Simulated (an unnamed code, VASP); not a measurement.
Given: the input of a run of the unnamed code on MnSb.

input.yaml

```yaml
crystal:
  lattice:
    - [4.15, 0.0, 0.0]
    - [-2.075, 3.5940054257, 0.0]
    - [0.0, 0.0, 5.78]
  atoms:
    - { symbol: Sb, position: [0.6666666667, 0.3333333333, 0.75] }
    - { symbol: Sb, position: [0.3333333333, 0.6666666667, 0.25] }
    - { symbol: Mn, position: [0.0, 0.0, 0.5], spin: 4.0 }
    - { symbol: Mn, position: [0.0, 0.0, 0.0], spin: 4.0 }
hamiltonian:
  xc: rpbe
  pseudopotentials: { kind: paw }
magnetization:
  spin_polarized: true
kpoints:
  mp_grid: { grid: [7, 7, 5] }
scf:
  occupations: { method: fermi_dirac, width: 0.05 }
output:
  forces: true
  stress: true
relax:
  f_tol: 0.01
  max_steps: 40
  cell: { stress_tol: 0.05 }
```

Potentials or basis: unnamed-code PAW.

The run is started by

```sh
$ dft run input.yaml --threads 2 --pin off --max-ram 5632MiB --backend cpu --events-out ev --progress --plain --runs-dir out
```

Problem. Translate it to VASP 6.6.1. Potentials there: VASP PAW PBE potentials, release 64 (Sb, Mn_pv).

Solution. As run (the cutoff follows the program's own potentials):

Contents of INCAR:

```
ALGO = Normal ; EDIFF = 1E-6
EDIFFG = -0.01 ; ENCUT = 600
GGA = RP ; IBRION = 2
ISIF = 3 ; ISMEAR = -1
ISPIN = 2 ; LASPH = T
LCHARG = F ; LMAXMIX = 4
LORBIT = 11 ; LREAL = F
LWAVE = F ; MAGMOM = 0 0 4 4
NELM = 150 ; NSW = 60
PREC = Accurate ; SIGMA = 0.05
```

Contents of KPOINTS:

```
k-points
0
Gamma
  7 7 5
```

The input POSCAR:

```
MnSb
1.0
    4.1500000000      0.0000000000      0.0000000000
   -2.0750000000      3.5940054257      0.0000000000
    0.0000000000      0.0000000000      5.7800000000
Sb Mn
2 2
Direct
    0.6666666667      0.3333333333      0.7500000000
    0.3333333333      0.6666666667      0.2500000000
    0.0000000000      0.0000000000      0.5000000000
    0.0000000000      0.0000000000      0.0000000000
```

Potentials or basis: VASP PAW PBE potentials, release 64 (Sb, Mn_pv).

Launch:

```sh
$ cat potpaw_PBE.64/Sb/POTCAR potpaw_PBE.64/Mn_pv/POTCAR > POTCAR
$ mpirun -np 1 vasp_std > vasp.out
```

Both were run:

|  | VASP | unnamed code | unnamed code less VASP |
| --- | --- | --- | --- |
| net moment per atom (μB) | 1.68 | 1.68 | +0.003 |
| size of the moment on the site where the two differ most (μB) | 3.41 | 3.45 | +0.037 |
| relaxed volume (Å³/atom) | 21.31 | 21.34 | +0.036 |
| relaxed length of the cell vector where the two differ most in proportion (Å) | 5.692 | 5.698 | +0.0064 |

VASP's potentials were made for PBE, not for RPBE. Site moments also hang on the region over which each program counts them. VASP's potentials hold 36 valence electrons a cell and the unnamed code's 60, so a difference there can come from the potentials and not from the codes.

Neither program's run includes spin-orbit coupling. Noted on the unnamed code's run: the plane-wave basis is chosen anew once the cell has moved, so the energies of steps on either side of that aren't comparable.

Cost of the runs:

- unnamed code: 29 s of wall time on 2 threads of an Intel Xeon Platinum 8259CL (Skylake/Cascade Lake), started by `dft run input.yaml --threads 2 --pin off --max-ram 5632MiB --backend cpu --events-out ev --progress --plain --runs-dir out`.

Each run was timed once on a host shared with other jobs, which can slow it. The unnamed code's time covers its whole relaxation, of 5 steps. The unnamed code was a development build.
